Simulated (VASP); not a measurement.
# TiRe (Pm-3m) in VASP: further runs

TiRe is run at these levels: LDA; tasks: single point.

Everything below comes from runs of VASP 6.6.1. Logs are shortened: lines on timing, memory, paths and dates and some standing lists are left out, and cuts for length are marked.

**1. The cell of the first run**

It takes space group Pm-3m (No. 221, cubic). The conventional cell has a = 3.118 Å, b = 3.118 Å, c = 3.118 Å, α = 90.00°, β = 90.00°, γ = 90.00°. Ti (site symmetry m-3m) has 8 Re at 2.70 Å and 6 Ti at 3.12 Å within 3.6 Å. Within 3.6 Å of Re (site symmetry m-3m) lie 8 Ti at 2.70 Å and 6 Re at 3.12 Å.

**2. Single point, LDA**

File INCAR:

```
PREC     = Accurate       # precision mode
ENCUT    = 600            # plane-wave cutoff, eV
EDIFF    = 1E-6           # SCF threshold, eV
ISMEAR   = 1              # smearing method
SIGMA    = 0.1            # smearing width, eV
LREAL    = False          # projectors in reciprocal space
LASPH    = True           # aspherical terms in the spheres
NELM     = 120            # most SCF steps
ALGO     = Normal         # electronic algorithm
ISIF     = 2              # what is computed and relaxed
LWAVE    = False          # write WAVECAR
LCHARG   = False          # write CHGCAR
GGA      = CA             # functional
NBANDS   = 16             # bands
GGA_COMPAT= False
```

File KPOINTS:

```
Automatic mesh
0
Gamma
  10 10 10
```

File POSCAR:

```
TiRe
1.0
    3.1180000000      0.0000000000      0.0000000000
    0.0000000000      3.1180000000      0.0000000000
    0.0000000000      0.0000000000      3.1180000000
Ti Re
1 1
Direct
    0.5000000000      0.5000000000      0.5000000000
    0.0000000000      0.0000000000      0.0000000000
```

Potentials or basis: VASP PAW LDA potentials, release 64 (Ti_sv, Re).

On the command line:

```
$ cat potpaw_LDA.64/Ti_sv/POTCAR potpaw_LDA.64/Re/POTCAR > POTCAR
$ mpirun -np 1 vasp_std > vasp.out
```

OUTCAR:

```text
PREC = Accurate
   ENCUT = 600
   EDIFF = 1E-6
   ISMEAR = 1
   LREAL = False
   LASPH = True
   NELM = 120
   ISIF = 2
   GGA = CA

 ion  position               nearest neighbor table
   1  0.500  0.500  0.500-   2 2.70   2 2.70   2 2.70   2 2.70   2 2.70   2 2.70   2 2.70   2 2.70

   2  0.000  0.000  0.000-   1 2.70   1 2.70   1 2.70   1 2.70   1 2.70   1 2.70   1 2.70   1 2.70

  LATTYP: Found a simple cubic cell.
 ALAT       =     3.1180000000

  Lattice vectors:

 A1 = (   3.1180000000,   0.0000000000,   0.0000000000)
 A2 = (   0.0000000000,   3.1180000000,   0.0000000000)
 A3 = (   0.0000000000,   0.0000000000,   3.1180000000)

Analysis of symmetry for initial positions (statically):
=====================================================================
 Subroutine PRICEL returns:
 Original cell was already a primitive cell.

 Routine SETGRP: Setting up the symmetry group for a
 simple cubic supercell.

 Subroutine GETGRP returns: Found 48 space group operations
 (whereof 48 operations were pure point group operations)
 out of a pool of 48 trial point group operations.

The static configuration has the point symmetry O_h .

Analysis of symmetry for dynamics (positions and initial velocities):
=====================================================================
 Subroutine PRICEL returns:
 Original cell was already a primitive cell.

 Routine SETGRP: Setting up the symmetry group for a
 simple cubic supercell.

 Subroutine GETGRP returns: Found 48 space group operations
 (whereof 48 operations were pure point group operations)
 out of a pool of 48 trial point group operations.

The dynamic configuration has the point symmetry O_h .

 Subroutine INISYM returns: Found 48 space group operations
 (whereof 48 operations are pure point group operations),
 and found     1 'primitive' translations

----------------------------------------------------------------------------------------

                                     Primitive cell

  volume of cell :      30.3130

  direct lattice vectors                    reciprocal lattice vectors
     3.118000000  0.000000000  0.000000000     0.320718409  0.000000000  0.000000000
     0.000000000  3.118000000  0.000000000     0.000000000  0.320718409  0.000000000
     0.000000000  0.000000000  3.118000000     0.000000000  0.000000000  0.320718409

  length of vectors
     3.118000000  3.118000000  3.118000000     0.320718409  0.320718409  0.320718409

  position of ions in fractional coordinates (direct lattice)
     0.500000000  0.500000000  0.500000000
     0.000000000  0.000000000  0.000000000

  ion indices of the primitive-cell ions
   primitive index   ion index
                 1           1
                 2           2

----------------------------------------------------------------------------------------

 KPOINTS: Automatic mesh

Automatic generation of k-mesh.
 Grid dimensions read from file:
 generate k-points for:   10   10   10

 Generating k-lattice:

  Cartesian coordinates                     Fractional coordinates (reciprocal lattice)
     0.032071841  0.000000000  0.000000000     0.100000000  0.000000000  0.000000000
     0.000000000  0.032071841  0.000000000     0.000000000  0.100000000  0.000000000
     0.000000000  0.000000000  0.032071841     0.000000000  0.000000000  0.100000000

  Length of vectors
     0.032071841  0.032071841  0.032071841

  Shift w.r.t. Gamma in fractional coordinates (k-lattice)
     0.000000000  0.000000000  0.000000000

 Subroutine IBZKPT returns following result:
 ===========================================

 Found     56 irreducible k-points:

 Following reciprocal coordinates:
            Coordinates               Weight
  0.000000  0.000000  0.000000      1.000000
  0.100000  0.000000  0.000000      6.000000
  0.200000  0.000000  0.000000      6.000000
  0.300000  0.000000  0.000000      6.000000
  0.400000  0.000000  0.000000      6.000000
  0.500000  0.000000  0.000000      3.000000
[... 16 lines left out ...]
  0.200000  0.100000  0.100000     24.000000
  0.300000  0.100000  0.100000     24.000000
 [... further k-points ...]
   k-points           NKPTS =     56   k-points in BZ     NKDIM =     56   number of bands    NBANDS=     16
   number of dos      NEDOS =    301   number of ions     NIONS =      2
   total plane-waves  NPLWV =  21952
   dimension x,y,z NGX =    28 NGY =   28 NGZ =   28
   dimension x,y,z NGXF=    56 NGYF=   56 NGZF=   56
   ions per type =               1   1
   NGX,Y,Z   is equivalent  to a cutoff of  14.93, 14.93, 14.93 a.u.
   NGXF,Y,Z  is equivalent  to a cutoff of  29.86, 29.86, 29.86 a.u.
 SYSTEM =  unknown system
   PREC   = accura    normal or accurate (medium, high low for compatibility)
   ISTART =      0    job   : 0-new  1-cont  2-samecut
   ICHARG =      2    charge: 1-file 2-atom 10-const
   ISPIN  =      1    spin polarized calculation?
   LNONCOLLINEAR =      F non collinear calculations
   LSORBIT =      F    spin-orbit coupling
   LASPH  =      T    aspherical Exc in radial PAW
   ENCUT  =  600.0 eV  44.10 Ry    6.64 a.u.   6.23  6.23  6.23*2*pi/ulx,y,z
   NELM   =    120;   NELMIN=  2; NELMDL= -5     # of ELM steps
   EDIFF  = 0.1E-05   stopping-criterion for ELM
   LREAL  =      F    real-space projection
   EDIFFG = 0.1E-04   stopping-criterion for IOM
   NSW    =      0    number of steps for IOM
   IBRION =     -1    ionic relax: 0-MD 1-quasi-New 2-CG
   NFREE  =      0    steps in history (QN), initial steepest desc. (CG)
   ISIF   =      2    stress and relaxation
   ISYM   =      2    0-nonsym 1-usesym 2-fastsym
   POTIM  = 0.5000    time-step for ionic-motion
   TEBEG  =    0.0;   TEEND  =   0.0 temperature during run
   PSTRESS=    0.0 pullay stress
   NELECT =      19.0000    total number of electrons
   NUPDOWN=      -1.0000    fix difference up-down
   EMIN   =  10.00;   EMAX   =-10.00  energy-range for DOS
   EFERMI =   0.00;   METHOD = LEGACY
   ISMEAR =     1;   SIGMA  =   0.10  broadening in eV -4-tet -1-fermi 0-gaus
   EFERMI_NEDOS =   21; number of points for ismear=-14 and -15
   IALGO  =     38    algorithm
   IMIX   =      4    mixing-type and parameters
     AMIX     =   0.40;   BMIX     =  1.00
     AMIX_MAG =   1.60;   BMIX_MAG =  1.00
  volume/ion in A,a.u.               =      15.16       102.28
  Fermi-wavevector in a.u.,A,eV,Ry     =   1.401038  2.647578 26.706978  1.962908
  Thomas-Fermi vector in A             =   2.523939
   LORBIT       =      0    0 simple, 1 ext, 2 COOP (PROOUT), +10 PAW based schemes
   GGA     = CA    functional components
   LHFCALC =     F    Hartree Fock is set to
   AEXX    =    0.0000 exact exchange contribution
   IVDW    =     0    specifies the selected vdW correction
   LEPSILON=     F    determine dielectric tensor
   LRPA    =     F    only Hartree local field effects (RPA)
 non-spin polarized calculation
 Methfessel and Paxton  Order N= 1 SIGMA  =   0.10
  energy-cutoff  :      600.00
  volume of cell :       30.31
 maximum number of plane-waves:      1064
 NGX is ok and might be reduce to    28

 number of electron      18.9999999 magnetization

 Free energy of the ion-electron system (eV)
  ---------------------------------------------------
  ext. energy  EPLUGINS =         0.00000000
  ---------------------------------------------------
  free energy    TOTEN  =       -23.12664496 eV

  energy without entropy =      -23.12756190  energy(sigma->0) =      -23.12695061

 E-fermi :   8.0248     XC(G=0): -13.0922

 val. band max:        7.9919002467   @ k =   0.5000   0.3000   0.2000
 cond. band min:       8.0533057557   @ k =   0.1000   0.0000   0.0000
 fundamental gap:      0.0614055090
 Fermi energy:         8.0248044713

 k-point     1 :       0.0000    0.0000    0.0000
  band No.  band energies     occupation
      1     -47.3881      2.00000
      2     -23.9420      2.00000
      3     -23.9420      2.00000
      4     -23.9420      2.00000
      5       0.4515      2.00000
      6       3.8483      2.00000
[... 8 lines left out ...]
     15      12.7507      0.00000
     16      17.5575      0.00000

 k-point     2 :       0.1000    0.0000    0.0000
  band No.  band energies     occupation
      1     -47.3858      2.00000
      2     -23.9643      2.00000
      3     -23.9417      2.00000
      4     -23.9417      2.00000
      5       0.6670      2.00000
      6       3.9558      2.00000
[... 8 lines left out ...]
     15      12.6104      0.00000
     16      16.8362      0.00000

 k-point     3 :       0.2000    0.0000    0.0000
  band No.  band energies     occupation
      1     -47.3797      2.00000
      2     -24.0224      2.00000
      3     -23.9407      2.00000
      4     -23.9407      2.00000
      5       1.2769      2.00000
      6       4.2696      2.00000
[... 8 lines left out ...]
     15      12.2186      0.00000
     16      15.2795      0.00000

 k-point     4 :       0.3000    0.0000    0.0000
  band No.  band energies     occupation
      1     -47.3721      2.00000
      2     -24.0933      2.00000
      3     -23.9396      2.00000
      4     -23.9396      2.00000
      5       2.1626      2.00000
      6       4.7563      2.00000
[... 8 lines left out ...]
     15      11.6543      0.00000
     16      13.6850      0.00000
[... 324 lines left out ...]
 k-point    22 :       0.1000    0.1000    0.1000
  band No.  band energies     occupation
      1     -47.3814      2.00000
      2     -23.9697      2.00000
      3     -23.9590      2.00000
      4     -23.9590      2.00000
      5       1.0824      2.00000
      6       4.2495      2.00000
[... 8 lines left out ...]
     15      12.3057      0.00000
     16      18.0012      0.00000

 k-point    23 :       0.2000    0.1000    0.1000
  band No.  band energies     occupation
      1     -47.3757      2.00000
      2     -24.0194      2.00000
      3     -23.9608      2.00000
      4     -23.9582      2.00000
      5       1.6599      2.00000
      6       4.5296      2.00000
[... 8 lines left out ...]
     15      12.3956      0.00000
     16      16.4084      0.00000

 k-point    24 :       0.3000    0.1000    0.1000
  band No.  band energies     occupation
      1     -47.3686      2.00000
      2     -24.0870      2.00000
      3     -23.9572      2.00000
      4     -23.9563      2.00000
      5       2.4856      2.00000
      6       4.9582      2.00000
[... 8 lines left out ...]
     15      12.0651      0.00000
     16      14.6552      0.00000

 [... further k-points ...]
[... 5 lines left out ...]
  --------------------------------------------------------------------------------------
  -------------------------------------------------------------------------------------
  Total       -2.3864115     -2.3864115     -2.3864115     -0.0000000     -0.0000000      0.0000000
  in kB     -126.1326691   -126.1326691   -126.1326691     -0.0000000     -0.0000000      0.0000000
  external PRESSURE =    -126.1326691 kB  Pullay stress =       0.0000000 kB

 VOLUME and BASIS-vectors are now :
 -----------------------------------------------------------------------------
  energy-cutoff  :      600.00
  volume of cell :       30.31
      direct lattice vectors                 reciprocal lattice vectors
     3.118000000  0.000000000  0.000000000     0.320718409  0.000000000  0.000000000
     0.000000000  3.118000000  0.000000000     0.000000000  0.320718409  0.000000000
     0.000000000  0.000000000  3.118000000     0.000000000  0.000000000  0.320718409

 POSITION                                       TOTAL-FORCE (eV/Angst)
 -----------------------------------------------------------------------------------
      1.55900      1.55900      1.55900         0.000000      0.000000      0.000000
      0.00000      0.00000      0.00000         0.000000      0.000000      0.000000
 -----------------------------------------------------------------------------------
    total drift:                                0.000000      0.000000      0.000000

  FREE ENERGIE OF THE ION-ELECTRON SYSTEM (eV)
  ---------------------------------------------------
  free  energy   TOTEN  =       -23.1266449629 eV

  energy  without entropy=      -23.1275619035  energy(sigma->0) =      -23.12695061
```

Wall time 26 s (1 thread of Intel Xeon (Emerald Rapids), shared host); peak memory 0.17 GiB.

What came out:

```
Free energy            : -23.1266 eV
Pressure               : -12.6 GPa
Band gap on the k mesh : zero (an odd number of electrons rules out a gap without spin polarisation)
```

Levels at points of the mesh, in eV from the Fermi level:
```tsv
k point	band 8	band 9	band 10	band 11	band 12	band 13
(0.00, 0.00, 0.00)	-0.06	-0.06	-0.06	2.84	2.84	4.73
(0.50, 0.00, 0.00)	-0.26	-0.26	-0.11	1.44	1.44	1.46
(0.50, 0.50, 0.00)	-1.99	1.70	1.70	2.40	2.87	3.03
(0.50, 0.50, 0.50)	-0.65	-0.65	-0.65	3.00	3.00	3.69
```

Caveat: the cell stands under tension; spin-orbit coupling is left out, which moves the levels of the heavy elements.

**3. Single point, LDA, non-collinear spin, zero start, spin-orbit coupling**

File INCAR:

```
PREC     = Accurate       # precision mode
ENCUT    = 600            # plane-wave cutoff, eV
EDIFF    = 1E-6           # SCF threshold, eV
ISMEAR   = 1              # smearing method
SIGMA    = 0.1            # smearing width, eV
LREAL    = F              # projectors in reciprocal space
LASPH    = T              # aspherical terms in the spheres
NELM     = 200            # most SCF steps
ALGO     = Normal         # electronic algorithm
ISIF     = 2              # what is computed and relaxed
LWAVE    = F              # write WAVECAR
LCHARG   = F              # write CHGCAR
LNONCOLLINEAR= T              # non-collinear magnetism
MAGMOM   = 0 0 0 0 0 0    # initial moments
LORBIT   = 11             # projections on sites
LSORBIT  = T              # spin-orbit coupling
GGA_COMPAT= F            
LORBMOM  = T            
LMAXMIX  = 4              # l up to which the mixer works
GGA      = CA             # functional
NBANDS   = 31             # bands
```

File KPOINTS:

```
regular mesh
0
Gamma
  10 10 10
```

POSCAR is that of step 2.

Potentials or basis: VASP PAW LDA potentials, release 64 (Ti_sv, Re).

On the command line:

```
$ cat potpaw_LDA.64/Ti_sv/POTCAR potpaw_LDA.64/Re/POTCAR > POTCAR
$ mpirun -np 1 vasp_ncl > vasp.out
```

Wall time 2.5 min (1 thread of Intel Xeon (Emerald Rapids), shared host); peak memory 0.27 GiB.

It converged, with:

```
Free energy                                           : -23.4415 eV
Pressure                                              : -12.2 GPa
Net moment                                            : 0.00 μB per cell
Valence electrons inside the program's atomic spheres : Ti 10.44; Re 6.00
```

Moments on the atoms (μB; x, y, z):
```
Ti  0.00 0.00 0.00
Re  0.00 0.00 0.00
```

Caveat: the cell stands under tension.

The gap in the log of VASP goes by the Fermi energy; the results here count the filled bands.